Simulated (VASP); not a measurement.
A run of VASP 6.6.1 is set up as follows.

INCAR

```
  ALGO = Normal
  EDIFF = 1E-6
  EDIFFG = -0.002
  ENCUT = 600
  GGA = PS
  IBRION = 2
  ISIF = 3
  ISMEAR = -1
  LASPH = T
  LCHARG = F
  LREAL = F
  LWAVE = F
  NELM = 80
  NSW = 100
  PREC = Accurate
  PSTRESS = 150.0
  SIGMA = 0.05
```

The input KPOINTS:

```
k-points
0
Gamma
  18 18 16
```

File POSCAR:

```
TaN
1.0
    2.9239649421      0.0000000000      0.0000000000
   -1.4619824711      2.5322279197      0.0000000000
    0.0000000000      0.0000000000      2.8707764763
Ta N
1 1
Direct
    0.0000000000      0.0000000000      0.5000000000
    0.6666666667      0.3333333333      0.0000000000
```

Potentials or basis: VASP PAW PBE potentials, release 64 (Ta_pv, N).

The run is started by

```sh
$ cat potpaw_PBE.64/Ta_pv/POTCAR potpaw_PBE.64/N/POTCAR > POTCAR
$ mpirun -np 1 vasp_std > vasp.out
```

Task: Estimate the relaxed cell.

Result: a = 2.886 Å, b = 2.886 Å, c = 2.842 Å, α = 90.00°, β = 90.00°, γ = 120.00°.

Task: Estimate the space group after relaxing (to 0.1 Å).

Result: P-6m2 (No. 187).

The path:
```
step  energy change (eV)  largest force (eV/Å)  pressure (GPa)  volume (Å³)
   1              0.0000                0.0000            0.73        21.26
   2              0.5479                0.0000           70.54        18.48
   3              0.0328                0.0000           14.34        20.54
   4              0.0354                0.0000           14.89        20.51
   5              0.0367                0.0000           15.22        20.50
   6              0.0374                0.0000           15.25        20.49
   7              0.0369                0.0000           15.23        20.49
   8              0.0370                0.0000           15.23        20.49
   9              0.0371                0.0000           15.25        20.49
  10              0.0370                0.0000           15.24        20.49
  11              0.0337                0.0000           14.55        20.53
  12              0.0360                0.0000           14.99        20.50
  13              0.0360                0.0000           15.02        20.50
  14              0.0360                0.0000           15.03        20.50
  15              0.0359                0.0000           15.04        20.50
  16              0.0357                0.0000           14.99        20.50
  17              0.0359                0.0000           15.01        20.50
  18              0.0359                0.0000           15.01        20.50
  19              0.0359                0.0000           15.01        20.50
  20              0.0359                0.0000           15.01        20.50
  21              0.0359                0.0000           15.01        20.50
  22              0.0358                0.0000           15.01        20.50
```

Caveat: the cell is relaxed towards a set pressure, so the run minimises the enthalpy, not the energy; the PAW data sets were made with another functional, which shifts forces and pressure a little.

Cost: the PBEsol cell relaxation behind this (2 atoms in its input) took 3.3 min of wall time on one MPI rank of Intel Xeon 6975P-C (Granite Rapids). The host was shared with other jobs, which can slow a run.
